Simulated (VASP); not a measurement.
# HC24 (a cell with a defect) in VASP: relaxation of the atoms with PBEsol

Aim: the relaxation of the atoms of HC24 (a cell with a defect) with PBEsol.

All numbers are computed with VASP 6.6.1; they aren't measurements. Logs are shortened: lines on timing, memory, paths and dates and some standing lists are left out, and cuts for length are marked.

### Step 1. The cell of the first run

The cell holds a defect, 25 atoms: a = 5.026 Å, b = 5.026 Å, c = 7.539 Å, α = 60.00°, β = 60.00°, γ = 60.00°.

### Step 2. Relaxation of the atoms, PBEsol

The input, INCAR:

```
SYSTEM = HC24
ALGO = Normal
EDIFF = 1E-7
EDIFFG = -0.03
ENCUT = 520
GGA = PS
GGA_COMPAT = .FALSE.
IBRION = 2
ISIF = 2
ISMEAR = -1
ISYM = 0
LASPH = .TRUE.
LCHARG = .FALSE.
LREAL = .FALSE.
LWAVE = .FALSE.
NELECT = 98.0
NELM = 120
NELMIN = 4
NSW = 100
PREC = Accurate
SIGMA = 0.05
```

The input, KPOINTS:

```
Automatic mesh
0
Gamma
  1 1 1
  0.25 0.25 0.25
```

The input, POSCAR:

```
HC24
1.0
    0.0000000000      3.5538030000      3.5538030000
    3.5538030000      0.0000000000      3.5538030000
    5.3307040000      5.3307040000      0.0000000000
C H
24 1
Direct
    0.0008250000      0.0015260000      0.0020400000
    0.9913010000      0.0038300000      0.6703890000
    0.4976360000      0.4987440000      0.3330390000
    0.1268300000      0.1280520000      0.0819790000
    0.1213100000      0.1193430000      0.7531890000
    0.6290160000      0.6227070000      0.4141930000
    0.0002920000      0.0025560000      0.3304500000
    0.4987510000      0.5064520000      0.9992240000
    0.5135350000      0.5030760000      0.6568790000
    0.1184270000      0.1310660000      0.4134890000
    0.6176060000      0.6331240000      0.0827690000
    0.6257990000      0.6184950000      0.7513730000
    0.0084390000      0.4968030000      0.9970130000
    0.4947730000      0.0007130000      0.3342630000
    0.9986870000      0.5057530000      0.6645800000
    0.1276820000      0.6209100000      0.0831230000
    0.6232510000      0.1300280000      0.4171190000
    0.1258320000      0.6250760000      0.7507540000
    0.4975020000      0.9971650000      0.0006110000
    0.9976580000      0.4994240000      0.3345170000
    0.5031130000      0.0009570000      0.6667430000
    0.6312670000      0.1248340000      0.0857280000
    0.1283500000      0.6269100000      0.4227710000
    0.6285690000      0.1218480000      0.7557980000
    0.9389870000      0.3128840000      0.6248780000
```

Potentials or basis: VASP PAW PBE potentials, release 64 (C, H).

Launch:

```bash
$ cat potpaw_PBE.64/C/POTCAR potpaw_PBE.64/H/POTCAR > POTCAR
$ mpirun -np 1 vasp_std > vasp.out
```

OUTCAR:

```text
SYSTEM = HC24
   EDIFF = 1E-7
   EDIFFG = -0.03
   ENCUT = 520
   GGA = PS
   IBRION = 2
   ISIF = 2
   ISMEAR = -1
   ISYM = 0
   LASPH = .TRUE.
   LREAL = .FALSE.
   NELECT = 98.0
   NELM = 120
   NELMIN = 4
   NSW = 100
   PREC = Accurate

 ion  position               nearest neighbor table
   1  0.001  0.002  0.002-  22 1.52   4 1.53   5 1.53  16 1.56
   2  0.991  0.004  0.670-  25 1.32  24 1.49   5 1.52  18 1.55  10 1.58
   3  0.498  0.499  0.333-  17 1.51  23 1.52  11 1.54   6 1.55
   4  0.127  0.128  0.082-  13 1.51  19 1.52   1 1.53   7 1.53
   5  0.121  0.119  0.753-  25 1.33   2 1.52   1 1.53  21 1.57  15 1.59
   6  0.629  0.623  0.414-   9 1.49  20 1.51   3 1.55  14 1.55
   7  0.000  0.003  0.330-  10 1.52   4 1.53  23 1.54  17 1.55
   8  0.499  0.506  0.999-  11 1.52  16 1.52  12 1.53  22 1.57
   9  0.514  0.503  0.657-   6 1.49  12 1.52  24 1.57  18 1.59
  10  0.118  0.131  0.413-  20 1.51   7 1.52  14 1.54   2 1.58
  11  0.618  0.633  0.083-  19 1.49   8 1.52   3 1.54  13 1.60
  12  0.626  0.618  0.751-   9 1.52   8 1.53  15 1.53  21 1.57
  13  0.008  0.497  0.997-   4 1.51  18 1.52  16 1.53  11 1.60
  14  0.495  0.001  0.334-  22 1.53  10 1.54   6 1.55  17 1.57
  15  0.999  0.506  0.665-  25 1.34  23 1.49  12 1.53  18 1.54   5 1.59
  16  0.128  0.621  0.083-   8 1.52  13 1.53  20 1.55   1 1.56
  17  0.623  0.130  0.417-   3 1.51  21 1.54   7 1.55  14 1.57
  18  0.126  0.625  0.751-  13 1.52  15 1.54   2 1.55   9 1.59
  19  0.498  0.997  0.001-  11 1.49  24 1.51   4 1.52  22 1.60
  20  0.998  0.499  0.335-  10 1.51   6 1.51  16 1.55  23 1.60
  21  0.503  0.001  0.667-  17 1.54  24 1.56   5 1.57  12 1.57
  22  0.631  0.125  0.086-   1 1.52  14 1.53   8 1.57  19 1.60
  23  0.128  0.627  0.423-  15 1.49   3 1.52   7 1.54  20 1.60
  24  0.629  0.122  0.756-   2 1.49  19 1.51  21 1.56   9 1.57
  25  0.939  0.313  0.625-   2 1.32   5 1.33  15 1.34

IMPORTANT INFORMATION: All symmetrisations will be switched off!
NOSYMM: (Re-)initialisation of all symmetry stuff for point group C_1.

----------------------------------------------------------------------------------------

                                     Primitive cell

  volume of cell :     134.6484

  direct lattice vectors                    reciprocal lattice vectors
     0.000000000  3.553803000  3.553803000    -0.140694349  0.140694349  0.140694349
     3.553803000  0.000000000  3.553803000     0.140694349 -0.140694349  0.140694349
     5.330704000  5.330704000  0.000000000     0.093796242  0.093796242 -0.093796242

  length of vectors
     5.025836401  5.025836401  7.538753894     0.243689761  0.243689761  0.162459856

  position of ions in fractional coordinates (direct lattice)
     0.000825000  0.001526000  0.002040000
     0.991301000  0.003830000  0.670389000
     0.497636000  0.498744000  0.333039000
     0.126830000  0.128052000  0.081979000
     0.121310000  0.119343000  0.753189000
     0.629016000  0.622707000  0.414193000
[... 123 lines left out ...]
   IVDW    =     0    specifies the selected vdW correction
   LEPSILON=     F    determine dielectric tensor
   LRPA    =     F    only Hartree local field effects (RPA)
 conjugate gradient relaxation of ions
 non-spin polarized calculation
  energy-cutoff  :      520.00
  volume of cell :      134.65
 maximum number of plane-waves:      3640
 NGX is ok and might be reduce to    40

--------------------------------------- Ionic step        1  -------------------------------------------

 number of electron      98.0000001 magnetization

 Free energy of the ion-electron system (eV)
  ---------------------------------------------------
  ext. energy  EPLUGINS =         0.00000000
  ---------------------------------------------------
  free energy    TOTEN  =      -207.80810321 eV

  energy without entropy =     -207.80808141  energy(sigma->0) =     -207.80809231

------------------------ aborting loop because EDIFF is reached ----------------------------------------

  FORCE on cell =-STRESS in cart. coord.  units (eV):
  Direction    XX          YY          ZZ          XY          YZ          ZX
  --------------------------------------------------------------------------------------
  -------------------------------------------------------------------------------------
  Total       40.0973513     39.1914676     13.8598596    -22.7583701      5.8306709      7.1316331
  in kB      477.1171250    466.3380430    164.9180340   -270.8011315     69.3789704     84.8590788
  external PRESSURE =     369.4577340 kB  Pullay stress =       0.0000000 kB
[... 158 lines left out ...]
  FREE ENERGIE OF THE ION-ELECTRON SYSTEM (eV)
  ---------------------------------------------------
  free  energy   TOTEN  =      -209.1206631297 eV

  energy  without entropy=     -209.1206625836  energy(sigma->0) =     -209.12066286

[... ionic steps 4 to 19 ...]

--------------------------------------- Ionic step       20  -------------------------------------------

 number of electron      98.0000000 magnetization

------------------------ aborting loop because EDIFF is reached ----------------------------------------
[... 113 lines left out ...]
--------------------------------------- Ionic step       22  -------------------------------------------

 number of electron      98.0000000 magnetization

 Free energy of the ion-electron system (eV)
  ---------------------------------------------------
  ext. energy  EPLUGINS =         0.00000000
  ---------------------------------------------------
  free energy    TOTEN  =      -210.29189800 eV

  energy without entropy =     -210.29189800  energy(sigma->0) =     -210.29189800

 E-fermi :  13.3042     XC(G=0): -13.5882

 val. band max:       12.0921175092   @ k =   0.2500   0.2500   0.2500
 cond. band min:      14.5958392902   @ k =   0.2500   0.2500   0.2500
 fundamental gap:      2.5037217809
 Fermi energy:        13.3042321562

 k-point     1 :       0.2500    0.2500    0.2500
  band No.  band energies     occupation
      1     -11.5997      2.00000
      2      -8.8573      2.00000
      3      -8.5130      2.00000
      4      -8.2524      2.00000
      5      -6.6429      2.00000
      6      -6.4583      2.00000
[... 53 lines left out ...]
     60      17.1787      0.00000
     61      17.4515      0.00000
 [bands above 61 left out]

------------------------ aborting loop because EDIFF is reached ----------------------------------------

  FORCE on cell =-STRESS in cart. coord.  units (eV):
  Direction    XX          YY          ZZ          XY          YZ          ZX
  --------------------------------------------------------------------------------------
  -------------------------------------------------------------------------------------
  Total       35.2755632     35.2630808     24.3728219    -14.4444831      7.2811341      7.2740739
  in kB      419.7428194    419.5942927    290.0114436   -171.8744515     86.6379868     86.5539771
  external PRESSURE =     376.4495186 kB  Pullay stress =       0.0000000 kB
[... 40 lines left out ...]
  FREE ENERGIE OF THE ION-ELECTRON SYSTEM (eV)
  ---------------------------------------------------
  free  energy   TOTEN  =      -210.2918980010 eV

  energy  without entropy=     -210.2918980009  energy(sigma->0) =     -210.29189800

 reached required accuracy - stopping structural energy minimisation
```

Wall time 8.3 min (1 thread of Intel Xeon 8481C, shared host); peak memory 0.27 GiB.

What came out:

- Free energy: -210.2919 eV
- Energy gained by relaxing: 99.4 meV/atom
- Ionic steps: 22
- Largest force after relaxing: 0.022 eV/Å

Forces in eV/Å, atoms in the order of the input:
```
C    0.005 -0.001  0.004
C   -0.011  0.016  0.000
C   -0.003  0.010 -0.003
C   -0.009 -0.004  0.005
C    0.004 -0.018  0.005
C    0.004 -0.013 -0.001
C   -0.013  0.013 -0.001
C   -0.004  0.015  0.003
C    0.010  0.004 -0.010
C    0.008 -0.009 -0.004
C   -0.002 -0.015  0.001
C    0.006 -0.018  0.010
C    0.012  0.009 -0.011
C   -0.014  0.017 -0.002
C   -0.018  0.002  0.002
C    0.011 -0.004 -0.007
C   -0.004 -0.005  0.010
C   -0.013  0.016  0.008
C    0.007  0.003  0.002
C   -0.006 -0.007  0.000
C   -0.004  0.005 -0.012
C    0.017  0.000  0.007
C    0.014 -0.009 -0.001
C    0.004 -0.001  0.000
H    0.000 -0.005 -0.003
```

The path:
```tsv
step	energy change (eV)	largest force (eV/Å)	pressure (GPa)
1	0.0000	4.6514	36.95
2	0.2177	7.0279	38.86
3	-1.3126	3.0300	35.36
4	-1.7373	3.1377	35.59
5	-1.7817	2.2361	35.34
6	-2.1143	1.9607	35.86
7	-2.1254	1.9509	35.64
8	-2.2909	1.7023	38.31
9	-2.3545	1.0877	37.23
10	-2.3859	1.7873	38.13
11	-2.4341	0.8380	37.64
12	-2.4657	0.5426	37.64
13	-2.4671	0.4081	37.63
14	-2.4772	0.3497	37.61
15	-2.4781	0.2390	37.61
16	-2.4814	0.1422	37.64
17	-2.4815	0.1041	37.64
18	-2.4830	0.0741	37.65
19	-2.4830	0.0719	37.65
20	-2.4836	0.0462	37.64
21	-2.4836	0.0380	37.64
22	-2.4838	0.0219	37.64
```

Final structure:
```xyz
25
Lattice="0.0000 3.5538 3.5538 3.5538 0.0000 3.5538 5.3307 5.3307 0.0000" Properties=species:S:1:pos:R:3 pbc="T T T"
C     3.5589    0.0209    3.5647
C     7.0725    3.6273    3.5172
C     3.5623    3.5638    3.5660
C     0.9050    0.9163    0.9053
C     4.4278    4.5062    0.8892
C     4.4685    4.4536    4.4546
C     5.3250    1.8011    3.5658
C     1.7812    1.7983    3.5649
C     5.3887    5.3108    3.5174
C     2.6604    2.7078    0.9006
C     2.6769    2.6982    4.4593
C     6.2665    6.2209    4.4430
C     1.7794    0.0188    1.7968
C     5.3293    3.5680    5.3394
C     5.1287    6.9215    5.1262
C     2.6808    0.9207    2.6633
C     2.6795    4.4721    2.6825
C     6.2939    4.5321    2.7034
C     3.5534    1.7928    5.3386
C     3.5265    1.7660    1.8091
C     7.1220    5.3611    5.3446
C     0.8973    2.6908    2.6897
C     4.4206    2.6600    2.7149
C     4.4560    6.2486    2.6782
H     4.5143    6.3077    4.4895
```

Caveat: the k points lie up to 1.53 Å⁻¹ apart, too coarse for converged energies, forces and pressures; the cell carries a net charge on a neutralising background, which shifts energy and pressure; the cell is charged against a uniform background, so pressure and absolute levels hang on convention; the PAW data sets were made with another functional, which shifts forces and pressure a little.
